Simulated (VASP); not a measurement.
Wanted: the native input for a VASP 6.6.1 run.

```
Task                   : relaxation of cell and atoms
Functional             : PBEsol
Potentials or basis    : VASP PAW PBE potentials, release 64 (Mn_pv)
Cutoff                 : 600 eV
k mesh                 : 6 × 6 × 4
Occupations            : gaussian, width 0.1 eV
Spin                   : collinear spin, ferromagnetic start
Starting moments       : [1.09, 1.09, 1.09, 1.09] μB
Dipole correction      : no
Further INCAR settings : ALGO = Normal; EDIFF = 1e-06; IBRION = 2; EDIFFG = -0.04; NSW = 90; ISIF = 3
```

The structure of Mn lies in POSCAR:

```
Mn
1.0
    2.4844172090     -1.6420097198      0.0000000000
    2.4844172090      1.6420097198      0.0000000000
    0.0000000000      0.0000000000      6.6981668654
Mn
4
Direct
    0.8500000000      0.1500000000      0.1170000000
    0.6500000000      0.3500000000      0.6170000000
    0.1500000000      0.8500000000      0.8830000000
    0.3500000000      0.6500000000      0.3830000000
```

One way to write it, as run:

INCAR

```
SYSTEM = Mn
PREC = Accurate
ENCUT = 600
EDIFF = 1E-6
ISMEAR = 0
SIGMA = 0.1
LREAL = .FALSE.
LASPH = .TRUE.
NELM = 150
ALGO = Normal
ISIF = 3
LWAVE = .FALSE.
LCHARG = .FALSE.
ISPIN = 2
MAGMOM = 1.09 1.09 1.09 1.09
LORBIT = 11
LMAXMIX = 4
GGA = PS
IBRION = 2
NSW = 90
EDIFFG = -0.04
```

KPOINTS

```
regular mesh
0
G
  6 6 4
  0 0 0
```

Potentials or basis: VASP PAW PBE potentials, release 64 (Mn_pv).

Run with:

```bash
$ cat potpaw_PBE.64/Mn_pv/POTCAR > POTCAR
$ mpirun -np 1 vasp_std > vasp.out
```

Results of the run:

```yaml
Relaxed_volume: 10.34 Å³/atom
Relaxed_cell: a = 2.418 Å, b = 2.418 Å, c = 7.071 Å, α = 90.00°, β = 90.00°, γ = 89.82°
Space_group_after_relaxing_to_0.1_Å: Fm-3m (No. 225)
Energy_gained_by_relaxing: 1098.8 meV/atom
Ionic_steps: 16
Pressure_after_relaxing: 0.0 GPa
Largest_force_after_relaxing: 0.039 eV/Å
Band_gap_on_the_k_mesh: zero (filled and empty bands overlap)
Net_moment: 0.00 μB per cell
Valence_electrons_inside_the_program's_atomic_spheres: Mn 12.07
```

Caveat: the k points lie up to 0.43 Å⁻¹ apart in the final cell, too coarse for converged energies and pressures of a metal; the volume moved by over 15 % at a fixed basis, so the end points are rough; the moments typed at the start vanished in this run; the PAW data sets were made with another functional, which shifts forces and pressure a little.

Run time: 38 min on 1 thread of Intel Xeon 8259CL (shared host), peak memory 0.28 GiB.
